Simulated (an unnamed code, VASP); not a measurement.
IrS in VASP and in the unnamed code

Contents of POSCAR:

```
IrS
1.0
    0.0000000000      2.4605182162      2.4605182162
    2.4605182162      0.0000000000      2.4605182162
    2.4605182162      2.4605182162      0.0000000000
Ir S
1 1
Direct
    0.5000000000      0.5000000000      0.5000000000
    0.0162567380      0.0162567380     -0.0162567380
```

File INCAR.step1:

```
SYSTEM = IrS
PREC = Accurate ; ENCUT = 620
ISMEAR = 0 ; SIGMA = 0.05
LREAL = .FALSE. ; LASPH = .TRUE.
NELM = 120 ; NBANDS = 18
GGA = PE ; ALGO = Normal
EDIFF = 1E-5 ; LWAVE = .TRUE.
LCHARG = .FALSE. ; GGA_COMPAT = .FALSE.
```

The input INCAR.step2:

```
SYSTEM = IrS
PREC = Accurate ; ENCUT = 620
EDIFF = 1E-6 ; ISMEAR = 0
SIGMA = 0.05 ; LREAL = .FALSE.
LASPH = .TRUE. ; NELM = 120
ALGO = Normal ; ISIF = 2
LWAVE = .FALSE. ; LCHARG = .TRUE.
METAGGA = R2SCAN ; LMIXTAU = .TRUE.
LELF = .TRUE. ; LVHAR = .TRUE.
NBANDS = 18 ; ISTART = 1
GGA_COMPAT = .FALSE.
```

The input KPOINTS:

```
Automatic mesh
0
G
  12 12 12
  0 0 0
```

Input for the unnamed code:

```yaml
crystal:
  lattice:
    - [0.0, 2.4605182162, 2.4605182162]
    - [2.4605182162, 0.0, 2.4605182162]
    - [2.4605182162, 2.4605182162, 0.0]
  atoms:
    - { symbol: Ir, position: [0.5, 0.5, 0.5] }
    - { symbol: S, position: [0.016256738, 0.016256738, -0.016256738] }
basis:
  ecutwfc: 500
  ecutrho_ratio: 4
kpoints:
  mp_grid: { grid: [12, 12, 12] }
hamiltonian:
  xc: r2scan
scf:
  occupations: { method: gaussian, width: 0.05 }
output:
  forces: true
  stress: true
  eigenvalues: true
  write_density: true
  write_potential: true
  elf: true
  volumetric_format: npy
```

Alike in both runs: task single point; functional r2SCAN; k mesh 12 × 12 × 12; occupations gaussian, width 0.05 eV; no spin polarisation.

|  | VASP | unnamed code |
| --- | --- | --- |
| version | VASP 6.6.1 | unnamed code |
| potentials or method | VASP PAW PBE potentials, release 64 (Ir_sv_GW, S) | scalar-relativistic, plane waves, PAW |
| plane-wave cutoff (eV) | 620 | 500 |
| valence electrons in the cell | 23 | 23 |

VASP gave:

- gap on the k mesh at the Fermi level (eV): none
- pressure (GPa): -0.3
- traceless stress, the component that is largest in VASP (GPa): 1.34
- rms of the force components (eV/Å): 0.050

Q: Which values does the unnamed code return?

A: gap on the k mesh at the Fermi level (eV): none; pressure (GPa): 0.4; traceless stress, the component that is largest in VASP (GPa): 1.34; rms of the force components (eV/Å): 0.050.

VASP's potentials were made for PBE, not for r2SCAN. Atom by atom the forces differ by 0.000 eV/Å (rms over components). A gap of «none» marks a metal or a gap that the smearing closes.

Neither program's run includes spin-orbit coupling.

Time and hardware:

- unnamed code: 11 s of wall time on 2 threads of an Arm Neoverse V2, started by `dft run input.yaml --threads 2 --pin off --max-ram 2662MiB --backend cpu --events-out ev --progress --plain --runs-dir out`.

Each run was timed once on a shared host, so it is rough. A time includes anything else that the run computed. The unnamed code was a development build. These times show the scale of the cost.
